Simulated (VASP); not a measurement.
# VO2 (P4_2/mnm) in VASP: further runs

VO2 is run at these levels: PBE; tasks: single point, relaxation of cell and atoms.

All numbers are computed with VASP 6.6.1; they aren't measurements. Logs are shortened: lines on timing, memory, paths and dates and some standing lists are left out, and cuts for length are marked.

## Step 1: The cell of the first run

It takes space group P4_2/mnm (No. 136, tetragonal). Conventional cell: a = 4.615 Å, b = 4.615 Å, c = 2.775 Å, α = 90.00°, β = 90.00°, γ = 90.00°. V (site symmetry mmm) has 6 O at 1.91 to 1.95 Å within 2.5 Å. O (site symmetry m2m) has 3 V at 1.91 to 1.95 Å within 2.5 Å.

## Step 2: Single point, PBE

INCAR

```
SYSTEM = VO2
  ALGO = Normal
  EDIFF = 1E-6
  ENCUT = 600
  GGA = PE
  GGA_COMPAT = .FALSE.
  ISIF = 2
  ISMEAR = 0
  LASPH = .TRUE.
  LCHARG = .FALSE.
  LREAL = .FALSE.
  LWAVE = .FALSE.
  NBANDS = 34
  NELM = 120
  PREC = Accurate
  SIGMA = 0.05
```

KPOINTS

```
k-points
0
G
  6 6 10
  0 0 0
```

POSCAR

```
VO2
1.0
    4.6147198922      0.0000000000      0.0000000000
    0.0000000000      4.6147198922      0.0000000000
    0.0000000000      0.0000000000      2.7749445271
V O
2 4
Direct
    0.0000000000      0.0000000000      0.0000000000
    0.5000000000      0.5000000000      0.5000000000
    0.2985480401      0.2985480401      0.0000000000
    0.2014519599      0.7985480401      0.5000000000
    0.7014519599      0.7014519599      0.0000000000
    0.7985480401      0.2014519599      0.5000000000
```

Potentials or basis: VASP PAW PBE potentials, release 64 (V_sv, O).

Command:

```bash
> cat potpaw_PBE.64/V_sv/POTCAR potpaw_PBE.64/O/POTCAR > POTCAR
> mpirun -np 1 vasp_std > vasp.out
```

OUTCAR:

```text
SYSTEM = VO2
   EDIFF = 1E-6
   ENCUT = 600
   GGA = PE
   ISIF = 2
   ISMEAR = 0
   LASPH = .TRUE.
   LREAL = .FALSE.
   NELM = 120
   PREC = Accurate

 ion  position               nearest neighbor table
   1  0.000  0.000  0.000-   4 1.91   6 1.91   4 1.91   6 1.91   5 1.95   3 1.95
   2  0.500  0.500  0.500-   3 1.91   5 1.91   3 1.91   5 1.91   4 1.95   6 1.95
   3  0.299  0.299  0.000-   2 1.91   2 1.91   1 1.95
   4  0.201  0.799  0.500-   1 1.91   1 1.91   2 1.95
   5  0.701  0.701  0.000-   2 1.91   2 1.91   1 1.95
   6  0.799  0.201  0.500-   1 1.91   1 1.91   2 1.95

  LATTYP: Found a simple tetragonal cell.
 ALAT       =     4.6147198922
 C/A-ratio  =     0.6013245857

  Lattice vectors:

 A1 = (   4.6147198922,   0.0000000000,   0.0000000000)
 A2 = (   0.0000000000,   4.6147198922,   0.0000000000)
 A3 = (   0.0000000000,   0.0000000000,   2.7749445271)

Analysis of symmetry for initial positions (statically):
=====================================================================
 Subroutine PRICEL returns:
 Original cell was already a primitive cell.

 Routine SETGRP: Setting up the symmetry group for a
 simple tetragonal supercell.

 Subroutine GETGRP returns: Found 16 space group operations
 (whereof  8 operations were pure point group operations)
 out of a pool of 16 trial point group operations.

The static configuration has the point symmetry D_2h.
 The point group associated with its full space group is D_4h.

Analysis of symmetry for dynamics (positions and initial velocities):
=====================================================================
 Subroutine PRICEL returns:
 Original cell was already a primitive cell.

 Routine SETGRP: Setting up the symmetry group for a
 simple tetragonal supercell.

 Subroutine GETGRP returns: Found 16 space group operations
 (whereof  8 operations were pure point group operations)
 out of a pool of 16 trial point group operations.

The dynamic configuration has the point symmetry D_2h.
 The point group associated with its full space group is D_4h.

 Subroutine INISYM returns: Found 16 space group operations
 (whereof  8 operations are pure point group operations),
 and found     1 'primitive' translations

----------------------------------------------------------------------------------------
[... 101 lines left out ...]
   EDIFF  = 0.1E-05   stopping-criterion for ELM
   LREAL  =      F    real-space projection
   EDIFFG = 0.1E-04   stopping-criterion for IOM
   NSW    =      0    number of steps for IOM
   IBRION =     -1    ionic relax: 0-MD 1-quasi-New 2-CG
   NFREE  =      0    steps in history (QN), initial steepest desc. (CG)
   ISIF   =      2    stress and relaxation
   ISYM   =      2    0-nonsym 1-usesym 2-fastsym
   POTIM  = 0.5000    time-step for ionic-motion
   TEBEG  =    0.0;   TEEND  =   0.0 temperature during run
   PSTRESS=    0.0 pullay stress
   NELECT =      50.0000    total number of electrons
   NUPDOWN=      -1.0000    fix difference up-down
   EMIN   =  10.00;   EMAX   =-10.00  energy-range for DOS
   EFERMI =   0.00;   METHOD = LEGACY
   ISMEAR =     0;   SIGMA  =   0.05  broadening in eV -4-tet -1-fermi 0-gaus
   EFERMI_NEDOS =   21; number of points for ismear=-14 and -15
   IALGO  =     38    algorithm
   IMIX   =      4    mixing-type and parameters
     AMIX     =   0.40;   BMIX     =  1.00
     AMIX_MAG =   1.60;   BMIX_MAG =  1.00
  volume/ion in A,a.u.               =       9.85        66.46
  Fermi-wavevector in a.u.,A,eV,Ry     =   1.548400  2.926052 32.620548  2.397543
  Thomas-Fermi vector in A             =   2.653356
   LORBIT       =      0    0 simple, 1 ext, 2 COOP (PROOUT), +10 PAW based schemes
   GGA     = PE    functional components
   LHFCALC =     F    Hartree Fock is set to
   AEXX    =    0.0000 exact exchange contribution
   IVDW    =     0    specifies the selected vdW correction
   LEPSILON=     F    determine dielectric tensor
   LRPA    =     F    only Hartree local field effects (RPA)
 non-spin polarized calculation
 Gauss-broadening in eV      SIGMA  =   0.05
  energy-cutoff  :      600.00
  volume of cell :       59.09
 maximum number of plane-waves:      2004
 NGX is ok and might be reduce to    40
   NGX = 19   NGY = 19   NGZ = 11

 number of electron      50.0000013 magnetization

 Free energy of the ion-electron system (eV)
  ---------------------------------------------------
  ext. energy  EPLUGINS =         0.00000000
  ---------------------------------------------------
  free energy    TOTEN  =       -51.79778797 eV

  energy without entropy =      -51.78931884  energy(sigma->0) =      -51.79355341

 E-fermi :   6.4408     XC(G=0): -11.7713

 val. band max:        6.4324549243   @ k =   0.3333   0.3333   0.1000
 cond. band min:       6.4411229384   @ k =   0.3333   0.3333   0.2000
 fundamental gap:      0.0086680141
 Fermi energy:         6.4407942123

 k-point     1 :       0.0000    0.0000    0.0000
  band No.  band energies     occupation
      1     -59.3256      2.00000
      2     -59.3169      2.00000
      3     -33.1840      2.00000
      4     -33.1840      2.00000
      5     -33.1303      2.00000
      6     -33.1132      2.00000
[... 877 lines left out ...]
     33      10.6237      0.00000
     34      10.6237      0.00000

 [... further k-points ...]

------------------------ aborting loop because EDIFF is reached ----------------------------------------

  FORCE on cell =-STRESS in cart. coord.  units (eV):
  Direction    XX          YY          ZZ          XY          YZ          ZX
  --------------------------------------------------------------------------------------
  -------------------------------------------------------------------------------------
  Total        0.2237796      0.2237796      0.3783818     -0.0000000      0.0000000      0.0000000
  in kB        6.0671696      6.0671696     10.2587827     -0.0000000      0.0000000      0.0000000
  external PRESSURE =       7.4643739 kB  Pullay stress =       0.0000000 kB

 VOLUME and BASIS-vectors are now :
 -----------------------------------------------------------------------------
  energy-cutoff  :      600.00
  volume of cell :       59.09
      direct lattice vectors                 reciprocal lattice vectors
     4.614719892  0.000000000  0.000000000     0.216697876  0.000000000  0.000000000
     0.000000000  4.614719892  0.000000000     0.000000000  0.216697876  0.000000000
     0.000000000  0.000000000  2.774944527     0.000000000  0.000000000  0.360367564

 POSITION                                       TOTAL-FORCE (eV/Angst)
 -----------------------------------------------------------------------------------
      0.00000      0.00000      0.00000         0.000000      0.000000      0.000000
      2.30736      2.30736      1.38747         0.000000      0.000000      0.000000
      1.37772      1.37772      0.00000        -0.025105     -0.025105      0.000000
      0.92964      3.68508      1.38747         0.025105     -0.025105      0.000000
      3.23700      3.23700      0.00000         0.025105      0.025105      0.000000
      3.68508      0.92964      1.38747        -0.025105      0.025105      0.000000
 -----------------------------------------------------------------------------------
    total drift:                               -0.000000      0.000000     -0.000000

  FREE ENERGIE OF THE ION-ELECTRON SYSTEM (eV)
  ---------------------------------------------------
  free  energy   TOTEN  =       -51.7977879733 eV

  energy  without entropy=      -51.7893188390  energy(sigma->0) =      -51.79355341
```

OSZICAR:

```text
N       E                     dE             d eps       ncg     rms          rms(c)
DAV:   1     0.677598736646E+03    0.67760E+03   -0.30275E+04  4096   0.180E+03
DAV:   2    -0.608070787102E+01   -0.68368E+03   -0.64269E+03  4374   0.526E+02
DAV:   3    -0.675568107240E+02   -0.61476E+02   -0.60263E+02  4348   0.162E+02
DAV:   4    -0.688319362508E+02   -0.12751E+01   -0.12590E+01  4866   0.231E+01
DAV:   5    -0.688475757504E+02   -0.15639E-01   -0.15628E-01  4568   0.262E+00    0.466E+01
DAV:   6    -0.565351066127E+02    0.12312E+02   -0.76056E+01  5096   0.829E+01    0.258E+01
DAV:   7    -0.542928254759E+02    0.22423E+01   -0.40692E+01  4578   0.721E+01    0.221E+01
DAV:   8    -0.520723850924E+02    0.22204E+01   -0.35343E+00  4142   0.197E+01    0.649E+00
DAV:   9    -0.517979579780E+02    0.27443E+00   -0.56893E-01  5202   0.783E+00    0.136E+00
DAV:  10    -0.517979516006E+02    0.63774E-05   -0.94410E-02  4132   0.252E+00    0.788E-01
DAV:  11    -0.518036381159E+02   -0.56865E-02   -0.63885E-03  4196   0.105E+00    0.801E-01
DAV:  12    -0.517983542795E+02    0.52838E-02   -0.11239E-02  4800   0.145E+00    0.203E-01
DAV:  13    -0.517978316443E+02    0.52264E-03   -0.86909E-04  4120   0.289E-01    0.113E-01
DAV:  14    -0.517977959709E+02    0.35673E-04   -0.29551E-04  4192   0.954E-02    0.357E-02
DAV:  15    -0.517977903861E+02    0.55848E-05   -0.23865E-05  4674   0.609E-02    0.135E-02
DAV:  16    -0.517977878476E+02    0.25385E-05   -0.93713E-06  3546   0.208E-02    0.108E-03
DAV:  17    -0.517977879733E+02   -0.12569E-06   -0.43599E-07  2040   0.639E-03
   1 F= -.51797788E+02 E0= -.51793553E+02  d E =-.846913E-02
```

stdout:

```text
POSCAR found type information on POSCAR V O
 POSCAR found :  2 types and       6 ions
 scaLAPACK will be used
 LDA part: xc-table for (Slater+PW92), standard interpolation
 POSCAR, INCAR and KPOINTS ok, starting setup
 FFT: planning ... GRIDC
 FFT: planning ... GRID_SOFT
 FFT: planning ... GRID
 WAVECAR not read
 entering main loop
```

Run time: 70 s. Hardware: 1 thread of Intel Xeon 6975P-C (Granite Rapids), shared host; peak memory 0.25 GiB.

What came out:

```
Free energy            : -51.7978 eV
Pressure               : 0.7 GPa
Largest force          : 0.036 eV/Å
Band gap on the k mesh : zero (band 25 reaches 7.10 eV, above the bottom of band 26 at 5.69 eV)
```

Forces in eV/Å, atoms in the order of the input:
```
V    0.000  0.000  0.000
V    0.000  0.000  0.000
O   -0.025 -0.025  0.000
O    0.025 -0.025  0.000
O    0.025  0.025  0.000
O   -0.025  0.025  0.000
```

Stress tensor (GPa, compression positive):
```
0.61 0.00 0.00
0.00 0.61 0.00
0.00 0.00 1.03
```

Caveat: the run has no spin polarisation; semilocal functionals often make such compounds metallic where correlation or magnetic order opens a gap, which also shifts bond lengths. With open d or f shells a metallic result of PBE can be an artefact of self-interaction; +U or a hybrid may open a gap.

## Step 3: Relaxation of cell and atoms, PBE

This run uses another cell than the first one, of 9.81 Å³/atom, 0.996 times its volume.

INCAR

```
  PREC = Accurate
  ENCUT = 600
  EDIFF = 1E-7
  ISMEAR = 0
  SIGMA = 0.05
  LREAL = F
  LASPH = T
  NELM = 120
  ALGO = Normal
  ISIF = 3
  LWAVE = F
  LCHARG = F
  GGA = PE
  IBRION = 2
  NSW = 80
  EDIFFG = -0.01
  GGA_COMPAT = F
  NELMIN = 4
```

KPOINTS

```
Automatic mesh
0
Gamma
  6 6 10
```

POSCAR

```
VO2
1.0
    4.5300000000      0.0000000000      0.0000000000
    0.0000000000      4.5300000000      0.0000000000
    0.0000000000      0.0000000000      2.8690000000
V O
2 4
Direct
    0.0000000000      0.0000000000      0.0000000000
    0.5000000000      0.5000000000      0.5000000000
    0.3050000000      0.3050000000      0.0000000000
    0.1950000000      0.8050000000      0.5000000000
    0.6950000000      0.6950000000      0.0000000000
    0.8050000000      0.1950000000      0.5000000000
```

Potentials or basis: VASP PAW PBE potentials, release 64 (V_sv, O).

Command:

```bash
> cat potpaw_PBE.64/V_sv/POTCAR potpaw_PBE.64/O/POTCAR > POTCAR
> mpirun -np 1 vasp_std > vasp.out
```

Run time: 3.4 min. Hardware: 1 thread of Intel Xeon 6975P-C (Granite Rapids), shared host; peak memory 0.25 GiB.

It converged, with:

* Free energy: -51.7980 eV
* Relaxed volume: 9.88 Å³/atom
* Relaxed cell: a = 4.617 Å, b = 4.617 Å, c = 2.780 Å, α = 90.00°, β = 90.00°, γ = 90.00°
* Space group after relaxing (to 0.05 Å): P4_2/mnm (No. 136)
* Energy gained by relaxing: 17.1 meV/atom
* Ionic steps: 7
* Pressure after relaxing: -0.1 GPa
* Largest force after relaxing: 0.003 eV/Å
* Band gap on the k mesh: zero (band 25 reaches 7.06 eV, above the bottom of band 26 at 5.66 eV)

Forces in eV/Å, atoms in the order of the input:
```
V    0.000  0.000  0.000
V    0.000  0.000  0.000
O   -0.002 -0.002  0.000
O    0.002 -0.002  0.000
O    0.002  0.002  0.000
O   -0.002  0.002  0.000
```

Stress tensor (GPa, compression positive):
```
-0.04  0.00  0.00
 0.00 -0.04  0.00
 0.00  0.00 -0.13
```

Step by step:
| step | energy change (eV) | largest force (eV/Å) | pressure (GPa) | volume (Å³) |
| --- | --- | --- | --- | --- |
| 1 | 0.0000 | 0.5652 | 2.82 | 58.87 |
| 2 | -0.0680 | 0.0350 | -4.13 | 60.35 |
| 3 | -0.0680 | 0.0349 | -4.13 | 60.35 |
| 4 | -0.1007 | 0.0077 | 1.17 | 58.97 |
| 5 | -0.1028 | 0.0138 | 0.12 | 59.23 |
| 6 | -0.1027 | 0.0144 | 0.03 | 59.25 |
| 7 | -0.1028 | 0.0035 | -0.07 | 59.27 |

Final structure:
```
V O
1.0
     4.61742    0.00000    0.00000
     0.00000    4.61742    0.00000
     0.00000    0.00000    2.77996
V O
2 4
Cartesian
  4.6174 0.0000 0.0000
  2.3087 2.3087 1.3900
  1.3781 1.3781 0.0000
  0.9306 3.6868 1.3900
  3.2393 3.2393 2.7800
  3.6868 0.9306 1.3900
```

Levels at points of the mesh, in eV from the Fermi level:
```tsv
k point	band 23	band 24	band 25	band 26	band 27	band 28
(0.00, 0.00, 0.00)	-2.18	-1.76	-0.68	-0.68	0.08	0.08
(0.50, 0.00, 0.00)	-2.45	-2.45	-0.07	-0.07	0.63	0.63
(0.50, 0.50, 0.00)	-2.78	-2.78	-0.74	-0.74	0.10	0.10
(0.00, 0.00, 0.50)	-3.34	-3.34	0.66	0.66	1.13	1.13
(0.50, 0.00, 0.50)	-2.76	-2.76	-0.51	-0.51	1.09	1.09
(0.50, 0.50, 0.50)	-2.48	-2.48	0.35	0.35	0.60	0.60
```

Caveat: the run has no spin polarisation; semilocal functionals often make such compounds metallic where correlation or magnetic order opens a gap, which also shifts bond lengths.
